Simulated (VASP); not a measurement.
# Hg3TeP3 (R-3m) in VASP: single point with PBE

Aim: the single point of Hg3TeP3 with PBE.

Program: VASP 6.6.1. These are calculated values, not measurements. Logs are shortened: lines on timing, memory, paths and dates and some standing lists are left out, and cuts for length are marked.

## Step 1: The cell of the first run

Symmetry: R-3m, No. 166, trigonal system. Conventional cell: a = 5.553 Å, b = 5.553 Å, c = 17.457 Å, α = 90.00°, β = 90.00°, γ = 120.00°. Hg (site symmetry 3m) has 7 Hg at 3.07 to 4.22 Å and 9 P at 3.18 to 4.14 Å and 3 Te at 3.21 Å within 4.3 Å. Hg (site symmetry -3m) has 6 P at 2.78 Å and 2 Hg at 3.07 Å within 3.7 Å. Within 4.4 Å of Te (site symmetry -3m) lie 12 Hg at 3.21 to 4.33 Å and 6 P at 3.32 Å. P (site symmetry 2/m) has 4 Hg at 2.78 to 3.18 Å and 4 P at 2.78 Å and 2 Te at 3.32 Å within 3.7 Å.

The cell was generated, and may not be a known phase.

## Step 2: Single point, PBE

Input file INCAR:

```
ALGO = Normal ; EDIFF = 1E-6
ENCUT = 500 ; GGA = PE
GGA_COMPAT = False ; ISIF = 2
ISMEAR = 0 ; LASPH = True
LCHARG = False ; LREAL = False
LWAVE = False ; NBANDS = 38
NELM = 120 ; PREC = Accurate
SIGMA = 0.2
```

Input file KPOINTS:

```
k-points
0
Gamma
  3 3 3
```

Input file POSCAR:

```
Hg3TeP3
1.0
    2.7765605700      1.6030479942      5.8188731612
   -2.7765605700      1.6030479942      5.8188731612
    0.0000000000     -3.2060959834      5.8188731626
Hg Te P
3 1 3
Direct
    0.3242210560      0.3242210560      0.3242210560
    0.6757789440      0.6757789440      0.6757789440
    0.5000000000      0.5000000000      0.5000000000
    0.0000000000      0.0000000000      0.0000000000
    0.0000000000      0.0000000000      0.5000000000
    0.5000000000      0.0000000000      0.0000000000
    0.0000000000      0.5000000000      0.0000000000
```

Potentials or basis: VASP PAW PBE potentials, release 64 (Hg, Te, P).

Run with:

```sh
> cat potpaw_PBE.64/Hg/POTCAR potpaw_PBE.64/Te/POTCAR potpaw_PBE.64/P/POTCAR > POTCAR
> mpirun -np 1 vasp_std > vasp.out
```

OUTCAR:

```text
EDIFF = 1E-6
   ENCUT = 500
   GGA = PE
   ISIF = 2
   ISMEAR = 0
   LASPH = True
   LREAL = False
   NELM = 120
   PREC = Accurate

 ion  position               nearest neighbor table
   1  0.324  0.324  0.324-   3 3.07   5 3.18   6 3.18   7 3.18   4 3.21   4 3.21   4 3.21   2 3.22
                             2 3.22   2 3.22
   2  0.676  0.676  0.676-   3 3.07   5 3.18   6 3.18   7 3.18   4 3.21   4 3.21   4 3.21   1 3.22
                             1 3.22   1 3.22
   3  0.500  0.500  0.500-   5 2.78   5 2.78   6 2.78   6 2.78   7 2.78   7 2.78   1 3.07   2 3.07

   4  0.000  0.000  0.000-   2 3.21   2 3.21   1 3.21   1 3.21   2 3.21   1 3.21
   5  0.000  0.000  0.500-   3 2.78   3 2.78   6 2.78   7 2.78   7 2.78   6 2.78   1 3.18   2 3.18

   6  0.500  0.000  0.000-   7 2.78   7 2.78   3 2.78   3 2.78   5 2.78   5 2.78   1 3.18   2 3.18

   7  0.000  0.500  0.000-   6 2.78   6 2.78   5 2.78   3 2.78   3 2.78   5 2.78   1 3.18   2 3.18

  LATTYP: Found a trigonal (rhomboedric) cell.
 ALAT       =     6.6436688913
 COS(alpha) =     0.6506760681

  Lattice vectors:

 A1 = (   2.7765605700,   1.6030479942,   5.8188731612)
 A2 = (  -2.7765605700,   1.6030479942,   5.8188731612)
 A3 = (   0.0000000000,  -3.2060959834,   5.8188731626)

Analysis of symmetry for initial positions (statically):
=====================================================================
 Subroutine PRICEL returns:
 Original cell was already a primitive cell.

 Routine SETGRP: Setting up the symmetry group for a
 trigonal (rhombohedral) supercell.

 Subroutine GETGRP returns: Found 12 space group operations
 (whereof 12 operations were pure point group operations)
 out of a pool of 12 trial point group operations.

The static configuration has the point symmetry D_3d.

Analysis of symmetry for dynamics (positions and initial velocities):
=====================================================================
 Subroutine PRICEL returns:
 Original cell was already a primitive cell.

 Routine SETGRP: Setting up the symmetry group for a
 trigonal (rhombohedral) supercell.

 Subroutine GETGRP returns: Found 12 space group operations
 (whereof 12 operations were pure point group operations)
 out of a pool of 12 trial point group operations.

The dynamic configuration has the point symmetry D_3d.

 Subroutine INISYM returns: Found 12 space group operations
 (whereof 12 operations are pure point group operations),
 and found     1 'primitive' translations

----------------------------------------------------------------------------------------

                                     Primitive cell

  volume of cell :     155.3974

  direct lattice vectors                    reciprocal lattice vectors
     2.776560570  1.603047994  5.818873161     0.180078910  0.103968607  0.057284860
    -2.776560570  1.603047994  5.818873161    -0.180078910  0.103968607  0.057284860
     0.000000000 -3.206095983  5.818873163     0.000000000 -0.207937214  0.057284860

  length of vectors
     6.643668891  6.643668891  6.643668891     0.215683657  0.215683657  0.215683657

  position of ions in fractional coordinates (direct lattice)
     0.324221056  0.324221056  0.324221056
     0.675778944  0.675778944  0.675778944
     0.500000000  0.500000000  0.500000000
     0.000000000  0.000000000  0.000000000
     0.000000000  0.000000000  0.500000000
     0.500000000  0.000000000  0.000000000
     0.000000000  0.500000000  0.000000000

  ion indices of the primitive-cell ions
   primitive index   ion index
                 1           1
                 2           2
                 3           3
                 4           4
                 5           5
                 6           6
                 7           7

----------------------------------------------------------------------------------------

 KPOINTS: k-points

Automatic generation of k-mesh.
 Grid dimensions read from file:
 generate k-points for:    3    3    3

 Generating k-lattice:

  Cartesian coordinates                     Fractional coordinates (reciprocal lattice)
     0.060026303  0.034656202  0.019094953     0.333333333 -0.000000000  0.000000000
    -0.060026303  0.034656202  0.019094953    -0.000000000  0.333333333  0.000000000
     0.000000000 -0.069312405  0.019094953     0.000000000  0.000000000  0.333333333

  Length of vectors
     0.071894552  0.071894552  0.071894552

  Shift w.r.t. Gamma in fractional coordinates (k-lattice)
     0.000000000  0.000000000  0.000000000

 Subroutine IBZKPT returns following result:
 ===========================================

 Found      6 irreducible k-points:

 Following reciprocal coordinates:
            Coordinates               Weight
  0.000000  0.000000  0.000000      1.000000
  0.333333  0.000000  0.000000      6.000000
  0.333333  0.333333 -0.000000      6.000000
 -0.333333  0.333333  0.000000      6.000000
  0.333333  0.333333  0.333333      2.000000
 -0.333333  0.333333  0.333333      6.000000
   k-points           NKPTS =      6   k-points in BZ     NKDIM =      6   number of bands    NBANDS=     38
   number of dos      NEDOS =    301   number of ions     NIONS =      7
   total plane-waves  NPLWV = 110592
   dimension x,y,z NGX =    48 NGY =   48 NGZ =   48
   dimension x,y,z NGXF=    96 NGYF=   96 NGZF=   96
   ions per type =               3   1   3
   NGX,Y,Z   is equivalent  to a cutoff of  12.01, 12.01, 12.01 a.u.
   NGXF,Y,Z  is equivalent  to a cutoff of  24.02, 24.02, 24.02 a.u.
 SYSTEM =  unknown system
   PREC   = accura    normal or accurate (medium, high low for compatibility)
   ISTART =      0    job   : 0-new  1-cont  2-samecut
   ICHARG =      2    charge: 1-file 2-atom 10-const
   ISPIN  =      1    spin polarized calculation?
   LNONCOLLINEAR =      F non collinear calculations
   LSORBIT =      F    spin-orbit coupling
   LASPH  =      T    aspherical Exc in radial PAW
   ENCUT  =  500.0 eV  36.75 Ry    6.06 a.u.  12.11 12.11 12.11*2*pi/ulx,y,z
   NELM   =    120;   NELMIN=  2; NELMDL= -5     # of ELM steps
   EDIFF  = 0.1E-05   stopping-criterion for ELM
   LREAL  =      F    real-space projection
   EDIFFG = 0.1E-04   stopping-criterion for IOM
   NSW    =      0    number of steps for IOM
   IBRION =     -1    ionic relax: 0-MD 1-quasi-New 2-CG
   NFREE  =      0    steps in history (QN), initial steepest desc. (CG)
   ISIF   =      2    stress and relaxation
   ISYM   =      2    0-nonsym 1-usesym 2-fastsym
   POTIM  = 0.5000    time-step for ionic-motion
   TEBEG  =    0.0;   TEEND  =   0.0 temperature during run
   PSTRESS=    0.0 pullay stress
   NELECT =      57.0000    total number of electrons
   NUPDOWN=      -1.0000    fix difference up-down
   EMIN   =  10.00;   EMAX   =-10.00  energy-range for DOS
   EFERMI =   0.00;   METHOD = LEGACY
   ISMEAR =     0;   SIGMA  =   0.20  broadening in eV -4-tet -1-fermi 0-gaus
   EFERMI_NEDOS =   21; number of points for ismear=-14 and -15
   IALGO  =     38    algorithm
   IMIX   =      4    mixing-type and parameters
     AMIX     =   0.40;   BMIX     =  1.00
     AMIX_MAG =   1.60;   BMIX_MAG =  1.00
  volume/ion in A,a.u.               =      22.20       149.81
  Fermi-wavevector in a.u.,A,eV,Ry     =   1.171885  2.214542 18.685093  1.373316
  Thomas-Fermi vector in A             =   2.308322
   LORBIT       =      0    0 simple, 1 ext, 2 COOP (PROOUT), +10 PAW based schemes
   GGA     = PE    functional components
   LHFCALC =     F    Hartree Fock is set to
   AEXX    =    0.0000 exact exchange contribution
   IVDW    =     0    specifies the selected vdW correction
   LEPSILON=     F    determine dielectric tensor
   LRPA    =     F    only Hartree local field effects (RPA)
 non-spin polarized calculation
 Gauss-broadening in eV      SIGMA  =   0.20
  energy-cutoff  :      500.00
  volume of cell :      155.40
 maximum number of plane-waves:      3975
   NGX = 25   NGY = 25   NGZ = 25

 number of electron      57.0000006 magnetization

 Free energy of the ion-electron system (eV)
  ---------------------------------------------------
  ext. energy  EPLUGINS =         0.00000000
  ---------------------------------------------------
  free energy    TOTEN  =       -15.38587628 eV

  energy without entropy =      -15.32139787  energy(sigma->0) =      -15.35363708

 E-fermi :   5.2405     XC(G=0): -10.4924

 val. band max:        5.1741058993   @ k =  -0.3333   0.3333   0.3333
 cond. band min:       5.4100038613   @ k =  -0.3333   0.3333   0.0000
 fundamental gap:      0.2358979620
 Fermi energy:         5.2404695575

 k-point     1 :       0.0000    0.0000    0.0000
  band No.  band energies     occupation
      1      -8.3197      2.00000
      2      -5.9811      2.00000
      3      -4.5396      2.00000
      4      -4.5396      2.00000
      5      -2.5773      2.00000
      6      -2.2916      2.00000
[... 30 lines left out ...]
     37       9.8281      0.00000
     38       9.9884      0.00000

 k-point     2 :       0.3333    0.0000    0.0000
  band No.  band energies     occupation
      1      -7.7134      2.00000
      2      -5.9945      2.00000
      3      -5.5461      2.00000
      4      -4.2607      2.00000
      5      -2.9004      2.00000
      6      -2.6167      2.00000
[... 30 lines left out ...]
     37      10.1730      0.00000
     38      11.0394      0.00000

 k-point     3 :       0.3333    0.3333   -0.0000
  band No.  band energies     occupation
      1      -7.6185      2.00000
      2      -6.1697      2.00000
      3      -5.5481      2.00000
      4      -4.2553      2.00000
      5      -2.8844      2.00000
      6      -2.5955      2.00000
[... 30 lines left out ...]
     37      10.3109      0.00000
     38      10.7558      0.00000

 k-point     4 :      -0.3333    0.3333    0.0000
  band No.  band energies     occupation
      1      -6.9748      2.00000
      2      -6.4968      2.00000
      3      -5.6320      2.00000
      4      -4.9731      2.00000
      5      -2.7879      2.00000
      6      -2.7773      2.00000
[... 30 lines left out ...]
     37      10.6440      0.00000
     38      10.7230      0.00000

 k-point     5 :       0.3333    0.3333    0.3333
  band No.  band energies     occupation
      1      -8.1127      2.00000
      2      -6.4292      2.00000
      3      -4.5671      2.00000
      4      -4.5671      2.00000
      5      -2.5645      2.00000
      6      -2.3752      2.00000
[... 30 lines left out ...]
     37       9.0812      0.00000
     38      11.3706      0.00000

 k-point     6 :      -0.3333    0.3333    0.3333
  band No.  band energies     occupation
      1      -7.4227      2.00000
      2      -6.5478      2.00000
      3      -5.4558      2.00000
      4      -4.2763      2.00000
      5      -2.8695      2.00000
      6      -2.5785      2.00000
[... 30 lines left out ...]
     37       9.3473      0.00000
     38      10.6696      0.00000

------------------------ aborting loop because EDIFF is reached ----------------------------------------

  FORCE on cell =-STRESS in cart. coord.  units (eV):
  Direction    XX          YY          ZZ          XY          YZ          ZX
  --------------------------------------------------------------------------------------
  -------------------------------------------------------------------------------------
  Total       -0.1052965     -0.1052965      0.0947233      0.0000000      0.0000000      0.0000000
  in kB       -1.0856270     -1.0856270      0.9766151      0.0000000      0.0000000      0.0000000
  external PRESSURE =      -0.3982130 kB  Pullay stress =       0.0000000 kB

 VOLUME and BASIS-vectors are now :
 -----------------------------------------------------------------------------
  energy-cutoff  :      500.00
  volume of cell :      155.40
      direct lattice vectors                 reciprocal lattice vectors
     2.776560570  1.603047994  5.818873161     0.180078910  0.103968607  0.057284860
    -2.776560570  1.603047994  5.818873161    -0.180078910  0.103968607  0.057284860
     0.000000000 -3.206095983  5.818873163     0.000000000 -0.207937214  0.057284860

 POSITION                                       TOTAL-FORCE (eV/Angst)
 -----------------------------------------------------------------------------------
      0.00000      0.00000      5.65980        -0.000000     -0.000000     -0.028965
      0.00000      0.00000     11.79682        -0.000000      0.000000      0.028965
      0.00000      0.00000      8.72831        -0.000000     -0.000000     -0.000000
      0.00000      0.00000      0.00000        -0.000000      0.000000     -0.000000
      0.00000     -1.60305      2.90944        -0.000000      0.000000      0.000000
      1.38828      0.80152      2.90944         0.000000      0.000000     -0.000000
     -1.38828      0.80152      2.90944        -0.000000      0.000000      0.000000
 -----------------------------------------------------------------------------------
    total drift:                                0.000000     -0.000000      0.000000

  FREE ENERGIE OF THE ION-ELECTRON SYSTEM (eV)
  ---------------------------------------------------
  free  energy   TOTEN  =       -15.3858762816 eV

  energy  without entropy=      -15.3213978717  energy(sigma->0) =      -15.35363708
```

Run time: 52 s. Hardware: 1 thread of Intel Xeon 8481C, shared host; peak memory 0.33 GiB.

What came out:

```yaml
Free_energy: -15.3859 eV
Pressure: 0.0 GPa
Largest_force: 0.029 eV/Å
Band_gap_on_the_k_mesh: zero (an odd number of electrons rules out a gap without spin polarisation)
```

Forces on the atoms (eV/Å):
```
Hg   0.000  0.000 -0.029
Hg   0.000  0.000  0.029
Hg   0.000  0.000  0.000
Te   0.000  0.000  0.000
P    0.000  0.000  0.000
P    0.000  0.000  0.000
P    0.000  0.000  0.000
```

Stress tensor (GPa, compression positive):
```
-0.11  0.00  0.00
 0.00 -0.11  0.00
 0.00  0.00  0.10
```

Caveat: the k points lie up to 0.45 Å⁻¹ apart, too coarse for converged energies and pressures of a metal; spin-orbit coupling is left out, which moves the levels of the heavy elements; an odd number of electrons without spin polarisation forces a metal; a magnetic or distorted state may lie lower.

The gap in the log of VASP goes by the Fermi energy; the results here count the filled bands.